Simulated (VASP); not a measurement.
# GaN (Cm) in VASP: notebook

Runs on GaN. Level: PBE. Tasks: single point.

All numbers are computed with VASP 6.6.1; they aren't measurements. Logs are shortened: lines on timing, memory, paths and dates and some standing lists are left out, and cuts for length are marked.

### 1 The cell of the first run

Symmetry: Cm, No. 8, monoclinic system. The conventional cell has a = 5.571 Å, b = 3.216 Å, c = 8.213 Å, α = 90.00°, β = 106.42°, γ = 90.00°. Within 2.6 Å of Ga (site symmetry m) lie 4 N at 1.97 Å. Ga (site symmetry m) has 4 N at 1.97 Å within 2.6 Å. Within 2.6 Å of Ga (site symmetry m) lie 5 N at 1.97 to 2.58 Å. N (site symmetry m) has 5 Ga at 1.97 to 2.58 Å within 2.6 Å. N (site symmetry m) has 4 Ga at 1.97 Å within 2.6 Å. Within 2.6 Å of N (site symmetry m) lie 4 Ga at 1.97 Å.

### 2 Single point, PBE

The input, INCAR:

```
ALGO = Normal
EDIFF = 1E-6
ENCUT = 520
GGA = PE
ISIF = 2
ISMEAR = 0
LASPH = True
LCHARG = False
LREAL = False
LWAVE = False
NBANDS = 36
NELM = 80
PREC = Accurate
SIGMA = 0.05
```

The input, KPOINTS:

```
k-points
0
Gamma
  10 10 4
```

The input, POSCAR:

```
GaN
1.0
    2.2742384928     -2.2742384928      0.0000000000
    2.2742384928      0.0000000000     -2.2742384928
    6.4438273454      3.6008018056      3.6008018056
Ga N
3 3
Direct
    0.6700986100     -0.3299013900      0.7917000000
    0.1423319433      0.1423319433      0.4583666667
    0.6145652767      0.6145652767      0.1250333333
    0.3020402767      0.3020402767      0.8750333333
    0.7742736100     -0.2257263900      0.5417000000
    0.2465069433      0.2465069433      0.2083666667
```

Potentials or basis: VASP PAW PBE potentials, release 64 (Ga_d, N).

Run with:

```bash
> cat potpaw_PBE.64/Ga_d/POTCAR potpaw_PBE.64/N/POTCAR > POTCAR
> mpirun -np 1 vasp_std > vasp.out
```

OUTCAR:

```text
EDIFF = 1E-6
   ENCUT = 520
   GGA = PE
   ISIF = 2
   ISMEAR = 0
   LASPH = True
   LREAL = False
   NELM = 80
   PREC = Accurate

 ion  position               nearest neighbor table
   1  0.670  0.670  0.792-   4 1.97   4 1.97   4 1.97   5 1.97   3 2.67
   2  0.142  0.142  0.458-   5 1.97   5 1.97   5 1.97   6 1.97
   3  0.615  0.615  0.125-   6 1.97   6 1.97   6 1.97   1 2.67
   4  0.302  0.302  0.875-   1 1.97   1 1.97   1 1.97
   5  0.774  0.774  0.542-   2 1.97   2 1.97   2 1.97   1 1.97
   6  0.247  0.247  0.208-   2 1.97   3 1.97   3 1.97   3 1.97

  LATTYP: Found a base centered monoclinic cell.
 ALAT       =     5.5707238608
 B/A-ratio  =     0.5773502692
 C/A-ratio  =     1.4743265886
 COS(beta)  =    -0.2826375128

  Lattice vectors:

 A1 = (  -2.2742384928,   2.2742384928,   0.0000000000)
 A2 = (  -2.2742384928,   0.0000000000,   2.2742384928)
 A3 = (   6.4438273454,   3.6008018056,   3.6008018056)

Analysis of symmetry for initial positions (statically):
=====================================================================
 Subroutine PRICEL returns:
 Original cell was already a primitive cell.

 Routine SETGRP: Setting up the symmetry group for a
 base centered monoclinic supercell.

 Subroutine GETGRP returns: Found  2 space group operations
 (whereof  2 operations were pure point group operations)
 out of a pool of  4 trial point group operations.

The static configuration has the point symmetry C_1h.

Analysis of symmetry for dynamics (positions and initial velocities):
=====================================================================
 Subroutine PRICEL returns:
 Original cell was already a primitive cell.

 Routine SETGRP: Setting up the symmetry group for a
 base centered monoclinic supercell.

 Subroutine GETGRP returns: Found  2 space group operations
 (whereof  2 operations were pure point group operations)
 out of a pool of  4 trial point group operations.

The dynamic configuration has the point symmetry C_1h.

 Subroutine INISYM returns: Found  2 space group operations
 (whereof  2 operations are pure point group operations),
 and found     1 'primitive' translations

----------------------------------------------------------------------------------------

                                     Primitive cell

  volume of cell :      70.5764

  direct lattice vectors                    reciprocal lattice vectors
     2.274238493 -2.274238493  0.000000000     0.116031513 -0.323676109  0.116031513
[... 93 lines left out ...]
   NELM   =     80;   NELMIN=  2; NELMDL= -5     # of ELM steps
   EDIFF  = 0.1E-05   stopping-criterion for ELM
   LREAL  =      F    real-space projection
   EDIFFG = 0.1E-04   stopping-criterion for IOM
   NSW    =      0    number of steps for IOM
   IBRION =     -1    ionic relax: 0-MD 1-quasi-New 2-CG
   NFREE  =      0    steps in history (QN), initial steepest desc. (CG)
   ISIF   =      2    stress and relaxation
   ISYM   =      2    0-nonsym 1-usesym 2-fastsym
   POTIM  = 0.5000    time-step for ionic-motion
   TEBEG  =    0.0;   TEEND  =   0.0 temperature during run
   PSTRESS=    0.0 pullay stress
   NELECT =      54.0000    total number of electrons
   NUPDOWN=      -1.0000    fix difference up-down
   EMIN   =  10.00;   EMAX   =-10.00  energy-range for DOS
   EFERMI =   0.00;   METHOD = LEGACY
   ISMEAR =     0;   SIGMA  =   0.05  broadening in eV -4-tet -1-fermi 0-gaus
   EFERMI_NEDOS =   21; number of points for ismear=-14 and -15
   IALGO  =     38    algorithm
   IMIX   =      4    mixing-type and parameters
     AMIX     =   0.40;   BMIX     =  1.00
     AMIX_MAG =   1.60;   BMIX_MAG =  1.00
  volume/ion in A,a.u.               =      11.76        79.38
  Fermi-wavevector in a.u.,A,eV,Ry     =   1.497337  2.829557 30.504523  2.242019
  Thomas-Fermi vector in A             =   2.609238
   LORBIT       =      0    0 simple, 1 ext, 2 COOP (PROOUT), +10 PAW based schemes
   GGA     = PE    functional components
   LHFCALC =     F    Hartree Fock is set to
   AEXX    =    0.0000 exact exchange contribution
   IVDW    =     0    specifies the selected vdW correction
   LEPSILON=     F    determine dielectric tensor
   LRPA    =     F    only Hartree local field effects (RPA)
 non-spin polarized calculation
 Gauss-broadening in eV      SIGMA  =   0.05
  energy-cutoff  :      520.00
  volume of cell :       70.58
 maximum number of plane-waves:      1920
   NGX = 11   NGY = 11   NGZ = 31

 number of electron      54.0000010 magnetization

 Free energy of the ion-electron system (eV)
  ---------------------------------------------------
  ext. energy  EPLUGINS =         0.00000000
  ---------------------------------------------------
  free energy    TOTEN  =       -34.77293004 eV

  energy without entropy =      -34.77293003  energy(sigma->0) =      -34.77293003

 E-fermi :   5.7248     XC(G=0): -11.5724

 val. band max:        5.5691456527   @ k =   0.0000   0.0000   0.0000
 cond. band min:       5.8793140031   @ k =   0.0000   0.0000   0.0000
 fundamental gap:      0.3101683505
 Fermi energy:         5.7248125422

 k-point     1 :       0.0000    0.0000    0.0000
  band No.  band energies     occupation
      1     -10.7918      2.00000
      2     -10.0832      2.00000
      3      -9.5749      2.00000
      4      -9.0453      2.00000
      5      -9.0414      2.00000
      6      -8.9091      2.00000
[... 925 lines left out ...]
     35      15.4010      0.00000
     36      15.9470      0.00000

 [... further k-points ...]
[... 5 lines left out ...]
  --------------------------------------------------------------------------------------
  -------------------------------------------------------------------------------------
  Total        3.2384781     -1.5999787     -1.5999787      2.3345256      1.7285544      2.3345257
  in kB       73.5177628    -36.3216448    -36.3216448     52.9968371     39.2404860     52.9968394
  external PRESSURE =       0.2914911 kB  Pullay stress =       0.0000000 kB

 VOLUME and BASIS-vectors are now :
 -----------------------------------------------------------------------------
  energy-cutoff  :      520.00
  volume of cell :       70.58
      direct lattice vectors                 reciprocal lattice vectors
     2.274238493 -2.274238493  0.000000000     0.116031513 -0.323676109  0.116031513
     2.274238493  0.000000000 -2.274238493     0.116031513  0.116031513 -0.323676109
     6.443827345  3.600801806  3.600801806     0.073284604  0.073284604  0.073284604

 POSITION                                       TOTAL-FORCE (eV/Angst)
 -----------------------------------------------------------------------------------
      8.14951      1.32679      1.32679        -0.651171     -0.231525     -0.231525
      3.60103      1.32679      1.32679         0.363004      0.249374      0.249374
      3.60103     -0.94745     -0.94745         0.428711      0.011202      0.011202
      7.01239      2.46391      2.46391        -0.555344      0.084204      0.084204
      7.01239      0.18967      0.18967        -0.208187     -0.210066     -0.210066
      2.46391      0.18967      0.18967         0.622988      0.096811      0.096811
 -----------------------------------------------------------------------------------
    total drift:                               -0.000055     -0.000433     -0.000433

  FREE ENERGIE OF THE ION-ELECTRON SYSTEM (eV)
  ---------------------------------------------------
  free  energy   TOTEN  =       -34.7729300384 eV

  energy  without entropy=      -34.7729300282  energy(sigma->0) =      -34.77293003
```

Run time: 4.4 min. Hardware: 1 thread of Intel Xeon 6975P-C (Granite Rapids), shared host; peak memory 0.34 GiB.

Results:

```
Free energy            : -34.7729 eV
Pressure               : 0.0 GPa
Largest force          : 0.729 eV/Å
Band gap on the k mesh : 0.31 eV, direct
```

Forces on the atoms (eV/Å):
```
Ga  -0.651 -0.232 -0.232
Ga   0.363  0.249  0.249
Ga   0.429  0.011  0.011
N   -0.555  0.084  0.084
N   -0.208 -0.210 -0.210
N    0.623  0.097  0.097
```

Stress tensor (GPa, compression positive):
```
 7.35  5.30  5.30
 5.30 -3.63  3.92
 5.30  3.92 -3.63
```

Levels at points of the mesh, in eV from the valence-band top:
| k point | band 24 | band 25 | band 26 | band 27 | band 28 | band 29 | band 30 | band 31 |
| --- | --- | --- | --- | --- | --- | --- | --- | --- |
| (0.00, 0.00, 0.00) | -0.89 | -0.61 | -0.52 | 0.00 | 0.31 | 3.39 | 3.64 | 6.87 |
| (0.50, 0.00, 0.00) | -2.58 | -2.34 | -1.53 | -1.17 | 1.66 | 3.66 | 4.73 | 5.60 |
| (0.50, 0.50, 0.00) | -3.22 | -2.10 | -1.80 | -0.46 | 2.04 | 3.65 | 4.25 | 5.98 |
| (0.00, 0.00, 0.50) | -1.12 | -1.00 | -0.46 | -0.43 | 1.61 | 2.60 | 4.02 | 7.08 |
| (0.50, 0.00, 0.50) | -3.13 | -2.19 | -1.75 | -0.51 | 2.30 | 3.49 | 4.49 | 5.56 |
| (0.50, 0.50, 0.50) | -2.63 | -2.60 | -1.46 | -1.37 | 1.73 | 3.39 | 5.21 | 5.55 |

### 3 Single point, PBE

The input, INCAR:

```
  PREC = Accurate
  ENCUT = 520
  EDIFF = 1E-7
  ISMEAR = 0
  SIGMA = 0.05
  LREAL = False
  LASPH = True
  NELM = 100
  ALGO = Normal
  ISIF = 2
  LWAVE = False
  LCHARG = True
  GGA = PE
  LELF = True
  LVHAR = True
  NBANDS = 36
```

The input, KPOINTS:

```
Automatic mesh
0
Gamma
  10 10 4
```

The input, POSCAR:

```
GaN
1.0
    2.2742384928     -2.2742384928      0.0000000000
    2.2742384928      0.0000000000     -2.2742384928
    7.2016036112      3.2219136726      3.2219136726
Ga N
3 3
Direct
    0.5382013900     -0.4617986100      0.7917000000
    0.0659680567      0.0659680567      0.4583666667
    0.5937347233      0.5937347233      0.1250333333
    0.1562597233      0.1562597233      0.8750333333
    0.6840263900     -0.3159736100      0.5417000000
    0.2117930567      0.2117930567      0.2083666667
```

Potentials or basis: VASP PAW PBE potentials, release 64 (Ga_d, N).

Run with:

```bash
> cat potpaw_PBE.64/Ga_d/POTCAR potpaw_PBE.64/N/POTCAR > POTCAR
> mpirun -np 1 vasp_std > vasp.out
```

Wall time 4.7 min (1 thread of Intel Xeon 6975P-C (Granite Rapids), shared host); peak memory 0.33 GiB.

It converged, with:

* Free energy: -35.3166 eV
* Pressure: -2.2 GPa
* Largest force: 0.521 eV/Å
* Band gap on the k mesh: 0.89 eV, direct

Forces in eV/Å, atoms in the order of the input:
```
Ga  -0.283  0.103  0.103
Ga   0.276  0.219  0.219
Ga  -0.326 -0.026 -0.026
N    0.454  0.181  0.181
N   -0.209 -0.252 -0.252
N    0.089 -0.226 -0.226
```

Stress tensor (GPa, compression positive):
```
 1.18  1.05  1.05
 1.05 -3.93  3.60
 1.05  3.60 -3.93
```

Levels at points of the mesh, in eV from the valence-band top:
```csv
k point,band 24,band 25,band 26,band 27,band 28,band 29,band 30,band 31
"(0.00, 0.00, 0.00)",-0.72,-0.37,-0.18,0.00,0.89,3.77,3.95,7.24
"(0.50, 0.00, 0.00)",-2.19,-1.91,-1.51,-1.12,2.11,4.26,4.81,6.11
"(0.50, 0.50, 0.00)",-2.67,-1.86,-1.56,-0.92,2.29,4.12,4.61,6.28
"(0.00, 0.00, 0.50)",-0.84,-0.69,-0.28,-0.22,2.52,2.87,4.04,7.47
"(0.50, 0.00, 0.50)",-2.70,-2.29,-1.28,-0.82,3.00,3.56,4.89,5.63
"(0.50, 0.50, 0.50)",-2.72,-2.39,-1.49,-1.23,2.72,3.48,5.10,6.45
```
